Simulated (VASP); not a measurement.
Crystal: Ba.

```
CELL_PARAMETERS angstrom
1.94106 -3.59901 0.00000
1.94106 3.59901 0.00000
0.00000 0.00000 5.55436
ATOMIC_POSITIONS crystal
Ba 0.00000 0.00000 0.00000
```

This cell differs from its parent crystal: strained.

Base run:

| Quantity | Value |
| --- | --- |
| Program | VASP 6.6.1 |
| Functional | PBE |
| Potentials or basis | VASP PAW PBE potentials, release 64 (Ba_sv) |
| Cutoff | 520 eV |
| k mesh | 12 × 12 × 8 |
| Occupations | gaussian, width 0.1 eV |
| Spin | no spin polarisation |

Its results: band gap on the k mesh zero (bands 5 and 6 overlap by 0.99 eV); pressure 0.7 GPa.

Task: The run is repeated on the same cell with these changes: functional from PBE to PBEsol. What comes out?

Result: Band gap on the k mesh zero (bands 5 and 6 overlap by 1.00 eV); pressure 0.2 GPa.

PBEsol binds more tightly than PBE, so the same cell stands under less pressure.

Caveats: spin-orbit coupling is left out, which moves the levels of the heavy elements; the stress differs along the axes, from -2 to 3 GPa (at least some runs); the PAW data sets were made with another functional, which shifts forces and pressure a little (at least some runs).

Wall times: PBE single point, 69 s; PBEsol single point, 71 s. They ran on one MPI rank of Intel Xeon 6975P-C (Granite Rapids). Launch command: `mpirun -np 1 vasp_std > vasp.out`. The times give a sense of scale, and aren't a controlled comparison. The hosts were shared with other jobs, which can slow a run.
